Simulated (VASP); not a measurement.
# MgS (P6_3/mmc) in VASP: settings compared

Aim: see how the results for MgS move with the level of theory and the settings. Levels: PBEsol, r2SCAN. Tasks: single point.

Everything below comes from runs of VASP 6.6.1. Logs are shortened: lines on timing, memory, paths and dates and some standing lists are left out, and cuts for length are marked.

### 1 The cell of the first run

It takes space group P6_3/mmc (No. 194, hexagonal). The conventional cell has a = 3.645 Å, b = 3.645 Å, c = 6.147 Å, α = 90.00°, β = 90.00°, γ = 120.00°. Within 3.4 Å of Mg (site symmetry -3m) lie 6 S at 2.61 Å and 2 Mg at 3.07 Å. Within 3.4 Å of S (site symmetry -6m2) lie 6 Mg at 2.61 Å.

### 2 Single point, PBEsol

INCAR reads:

```
ALGO = Normal
EDIFF = 1E-6
ENCUT = 600
GGA = PS
GGA_COMPAT = F
ISIF = 2
ISMEAR = 0
LASPH = T
LCHARG = F
LREAL = F
LWAVE = F
NBANDS = 16
NELM = 120
PREC = Accurate
SIGMA = 0.01
```

KPOINTS reads:

```
k-points
0
Gamma
  6 6 2
```

POSCAR reads:

```
MgS
1.0
    3.6454348056      0.0000000000      0.0000000000
   -1.8227174028      3.1570391495      0.0000000000
    0.0000000000      0.0000000000      6.1473560907
Mg S
2 2
Direct
    0.0000000000      0.0000000000      0.0000000000
    0.0000000000      0.0000000000      0.5000000000
    0.3333333333      0.6666666667      0.2500000000
    0.6666666667      0.3333333333      0.7500000000
```

Potentials or basis: VASP PAW PBE potentials, release 64 (Mg, S).

Started as:

```
> cat potpaw_PBE.64/Mg/POTCAR potpaw_PBE.64/S/POTCAR > POTCAR
> mpirun -np 1 vasp_std > vasp.out
```

OUTCAR:

```text
EDIFF = 1E-6
   ENCUT = 600
   GGA = PS
   ISIF = 2
   ISMEAR = 0
   LASPH = T
   LREAL = F
   NELM = 120
   PREC = Accurate

 ion  position               nearest neighbor table
   1  0.000  0.000  0.000-   3 2.61   4 2.61   4 2.61   3 2.61   4 2.61   3 2.61   2 3.07   2 3.07

   2  0.000  0.000  0.500-   3 2.61   4 2.61   4 2.61   3 2.61   4 2.61   3 2.61   1 3.07   1 3.07

   3  0.333  0.667  0.250-   1 2.61   2 2.61   1 2.61   2 2.61   1 2.61   2 2.61
   4  0.667  0.333  0.750-   1 2.61   2 2.61   1 2.61   2 2.61   1 2.61   2 2.61

  LATTYP: Found a hexagonal cell.
 ALAT       =     3.6454348056
 C/A-ratio  =     1.6863162883

  Lattice vectors:

 A1 = (   3.6454348056,   0.0000000000,   0.0000000000)
 A2 = (  -1.8227174028,   3.1570391495,   0.0000000000)
 A3 = (   0.0000000000,   0.0000000000,   6.1473560907)

Analysis of symmetry for initial positions (statically):
=====================================================================
 Subroutine PRICEL returns:
 Original cell was already a primitive cell.

 Routine SETGRP: Setting up the symmetry group for a
 hexagonal supercell.

 Subroutine GETGRP returns: Found 24 space group operations
 (whereof 12 operations were pure point group operations)
 out of a pool of 24 trial point group operations.

The static configuration has the point symmetry D_3d.
 The point group associated with its full space group is D_6h.

Analysis of symmetry for dynamics (positions and initial velocities):
=====================================================================
 Subroutine PRICEL returns:
 Original cell was already a primitive cell.

 Routine SETGRP: Setting up the symmetry group for a
 hexagonal supercell.

 Subroutine GETGRP returns: Found 24 space group operations
 (whereof 12 operations were pure point group operations)
 out of a pool of 24 trial point group operations.

The dynamic configuration has the point symmetry D_3d.
 The point group associated with its full space group is D_6h.

 Subroutine INISYM returns: Found 24 space group operations
 (whereof 12 operations are pure point group operations),
 and found     1 'primitive' translations

----------------------------------------------------------------------------------------

                                     Primitive cell

  volume of cell :      70.7486

  direct lattice vectors                    reciprocal lattice vectors
     3.645434806  0.000000000  0.000000000     0.274315700  0.158376243  0.000000000
    -1.822717403  3.157039150  0.000000000     0.000000000  0.316752486  0.000000000
     0.000000000  0.000000000  6.147356091     0.000000000  0.000000000  0.162671559

  length of vectors
     3.645434806  3.645434806  6.147356091     0.316752486  0.316752486  0.162671559

  position of ions in fractional coordinates (direct lattice)
     0.000000000  0.000000000  0.000000000
     0.000000000  0.000000000  0.500000000
     0.333333333  0.666666667  0.250000000
     0.666666667  0.333333333  0.750000000

  ion indices of the primitive-cell ions
   primitive index   ion index
                 1           1
                 2           2
                 3           3
                 4           4

----------------------------------------------------------------------------------------

 KPOINTS: k-points

Automatic generation of k-mesh.
 Grid dimensions read from file:
 generate k-points for:    6    6    2

 Generating k-lattice:

  Cartesian coordinates                     Fractional coordinates (reciprocal lattice)
     0.045719283  0.026396041  0.000000000     0.166666667  0.000000000  0.000000000
     0.000000000  0.052792081  0.000000000     0.000000000  0.166666667  0.000000000
     0.000000000  0.000000000  0.081335780     0.000000000  0.000000000  0.500000000

  Length of vectors
     0.052792081  0.052792081  0.081335780

  Shift w.r.t. Gamma in fractional coordinates (k-lattice)
     0.000000000  0.000000000  0.000000000

 Subroutine IBZKPT returns following result:
 ===========================================

 Found     14 irreducible k-points:

 Following reciprocal coordinates:
            Coordinates               Weight
  0.000000  0.000000  0.000000      1.000000
  0.166667  0.000000  0.000000      6.000000
  0.333333  0.000000  0.000000      6.000000
  0.500000  0.000000  0.000000      3.000000
  0.166667  0.166667  0.000000      6.000000
  0.333333  0.166667  0.000000     12.000000
  0.333333  0.333333  0.000000      2.000000
  0.000000  0.000000  0.500000      1.000000
  0.166667  0.000000  0.500000      6.000000
  0.333333  0.000000  0.500000      6.000000
  0.500000  0.000000  0.500000      3.000000
  0.166667  0.166667  0.500000      6.000000
  0.333333  0.166667  0.500000     12.000000
  0.333333  0.333333  0.500000      2.000000
   k-points           NKPTS =     14   k-points in BZ     NKDIM =     14   number of bands    NBANDS=     16
   number of dos      NEDOS =    301   number of ions     NIONS =      4
   total plane-waves  NPLWV =  45000
   dimension x,y,z NGX =    30 NGY =   30 NGZ =   50
   dimension x,y,z NGXF=    60 NGYF=   60 NGZF=  100
   ions per type =               2   2
   NGX,Y,Z   is equivalent  to a cutoff of  13.68, 13.68, 13.52 a.u.
   NGXF,Y,Z  is equivalent  to a cutoff of  27.36, 27.36, 27.04 a.u.
 SYSTEM =  unknown system
   PREC   = accura    normal or accurate (medium, high low for compatibility)
   ISTART =      0    job   : 0-new  1-cont  2-samecut
   ICHARG =      2    charge: 1-file 2-atom 10-const
   ISPIN  =      1    spin polarized calculation?
   LNONCOLLINEAR =      F non collinear calculations
   LSORBIT =      F    spin-orbit coupling
   LASPH  =      T    aspherical Exc in radial PAW
   ENCUT  =  600.0 eV  44.10 Ry    6.64 a.u.   7.28  7.28 12.28*2*pi/ulx,y,z
   NELM   =    120;   NELMIN=  2; NELMDL= -5     # of ELM steps
   EDIFF  = 0.1E-05   stopping-criterion for ELM
   LREAL  =      F    real-space projection
   EDIFFG = 0.1E-04   stopping-criterion for IOM
   NSW    =      0    number of steps for IOM
   IBRION =     -1    ionic relax: 0-MD 1-quasi-New 2-CG
   NFREE  =      0    steps in history (QN), initial steepest desc. (CG)
   ISIF   =      2    stress and relaxation
   ISYM   =      2    0-nonsym 1-usesym 2-fastsym
   POTIM  = 0.5000    time-step for ionic-motion
   TEBEG  =    0.0;   TEEND  =   0.0 temperature during run
   PSTRESS=    0.0 pullay stress
   NELECT =      16.0000    total number of electrons
   NUPDOWN=      -1.0000    fix difference up-down
   EMIN   =  10.00;   EMAX   =-10.00  energy-range for DOS
   EFERMI =   0.00;   METHOD = LEGACY
   ISMEAR =     0;   SIGMA  =   0.01  broadening in eV -4-tet -1-fermi 0-gaus
   EFERMI_NEDOS =   21; number of points for ismear=-14 and -15
   IALGO  =     38    algorithm
   IMIX   =      4    mixing-type and parameters
     AMIX     =   0.40;   BMIX     =  1.00
     AMIX_MAG =   1.60;   BMIX_MAG =  1.00
  volume/ion in A,a.u.               =      17.69       119.36
  Fermi-wavevector in a.u.,A,eV,Ry     =   0.997414  1.884840 13.535556  0.994835
  Thomas-Fermi vector in A             =   2.129569
   LORBIT       =      0    0 simple, 1 ext, 2 COOP (PROOUT), +10 PAW based schemes
   GGA     = PS    functional components
   LHFCALC =     F    Hartree Fock is set to
   AEXX    =    0.0000 exact exchange contribution
   IVDW    =     0    specifies the selected vdW correction
   LEPSILON=     F    determine dielectric tensor
   LRPA    =     F    only Hartree local field effects (RPA)
 non-spin polarized calculation
 Gauss-broadening in eV      SIGMA  =   0.01
  energy-cutoff  :      600.00
  volume of cell :       70.75
 maximum number of plane-waves:      2387
 NGX is ok and might be reduce to    30
   NGX = 15   NGY = 15   NGZ = 25

 number of electron      16.0000000 magnetization

 Free energy of the ion-electron system (eV)
  ---------------------------------------------------
  ext. energy  EPLUGINS =         0.00000000
  ---------------------------------------------------
  free energy    TOTEN  =       -18.03332949 eV

  energy without entropy =      -18.03332949  energy(sigma->0) =      -18.03332949

 E-fermi :   3.7459     XC(G=0):  -9.8050

 val. band max:        3.6586313405   @ k =   0.0000   0.0000   0.0000
 cond. band min:       6.9932705984   @ k =   0.3333   0.3333   0.0000
 fundamental gap:      3.3346392579
 Fermi energy:         3.7459279722

 k-point     1 :       0.0000    0.0000    0.0000
  band No.  band energies     occupation
      1      -9.0507      2.00000
      2      -7.8293      2.00000
      3      -1.3484      2.00000
      4       3.1679      2.00000
      5       3.1679      2.00000
      6       3.4197      2.00000
[... 8 lines left out ...]
     15      12.1398      0.00000
     16      12.9210      0.00000

 k-point     2 :       0.1667    0.0000    0.0000
  band No.  band energies     occupation
      1      -8.8068      2.00000
      2      -7.6889      2.00000
      3      -1.0228      2.00000
      4       1.8066      2.00000
      5       2.3639      2.00000
      6       2.8003      2.00000
[... 8 lines left out ...]
     15      12.2503      0.00000
     16      12.3729      0.00000

 k-point     3 :       0.3333    0.0000    0.0000
  band No.  band energies     occupation
      1      -8.1913      2.00000
      2      -7.4219      2.00000
      3      -0.1318      2.00000
      4      -0.1236      2.00000
      5       0.7060      2.00000
      6       2.2668      2.00000
[... 8 lines left out ...]
     15      12.6356      0.00000
     16      14.5483      0.00000
[... 172 lines left out ...]
 k-point    13 :       0.3333    0.1667    0.5000
  band No.  band energies     occupation
      1      -7.5516      2.00000
      2      -7.5516      2.00000
      3      -0.5591      2.00000
      4      -0.5591      2.00000
      5       1.2725      2.00000
      6       1.2725      2.00000
[... 8 lines left out ...]
     15      13.5247      0.00000
     16      13.5247      0.00000

 k-point    14 :       0.3333    0.3333    0.5000
  band No.  band energies     occupation
      1      -7.4016      2.00000
      2      -7.4016      2.00000
      3      -0.0228      2.00000
      4      -0.0228      2.00000
      5      -0.0095      2.00000
      6      -0.0095      2.00000
[... 8 lines left out ...]
     15      12.9871      0.00000
     16      12.9871      0.00000

------------------------ aborting loop because EDIFF is reached ----------------------------------------

  FORCE on cell =-STRESS in cart. coord.  units (eV):
  Direction    XX          YY          ZZ          XY          YZ          ZX
  --------------------------------------------------------------------------------------
  -------------------------------------------------------------------------------------
  Total       -0.4611032     -0.4611032     -0.4250161      0.0000000      0.0000000     -0.0000000
  in kB      -10.4421770    -10.4421770     -9.6249449      0.0000000      0.0000000     -0.0000000
  external PRESSURE =     -10.1697663 kB  Pullay stress =       0.0000000 kB

 VOLUME and BASIS-vectors are now :
 -----------------------------------------------------------------------------
  energy-cutoff  :      600.00
  volume of cell :       70.75
      direct lattice vectors                 reciprocal lattice vectors
     3.645434806  0.000000000  0.000000000     0.274315700  0.158376243  0.000000000
    -1.822717403  3.157039150  0.000000000     0.000000000  0.316752486  0.000000000
     0.000000000  0.000000000  6.147356091     0.000000000  0.000000000  0.162671559

 POSITION                                       TOTAL-FORCE (eV/Angst)
 -----------------------------------------------------------------------------------
      0.00000      0.00000      0.00000        -0.000000      0.000000      0.000000
      0.00000      0.00000      3.07368        -0.000000      0.000000      0.000000
     -0.00000      2.10469      1.53684        -0.000000     -0.000000      0.000000
      1.82272      1.05235      4.61052         0.000000     -0.000000     -0.000000
 -----------------------------------------------------------------------------------
    total drift:                               -0.000000      0.000000     -0.000000

  FREE ENERGIE OF THE ION-ELECTRON SYSTEM (eV)
  ---------------------------------------------------
  free  energy   TOTEN  =       -18.0333294870 eV

  energy  without entropy=      -18.0333294870  energy(sigma->0) =      -18.03332949
```

Run time: 23 s. Hardware: 1 thread of Intel Xeon Platinum 8375C at 2.90GHz (Ice Lake), shared host; peak memory 0.2 GiB.

Results:

```
Free energy            : -18.0333 eV
Pressure               : -1.0 GPa
Band gap on the k mesh : 3.33 eV, indirect (least direct gap 3.42 eV)
```

Caveat: the k points lie up to 0.51 Å⁻¹ apart; the PAW data sets were made with another functional, which shifts forces and pressure a little. A k mesh can miss the band edges.

(Continued in part 2 of 2.)
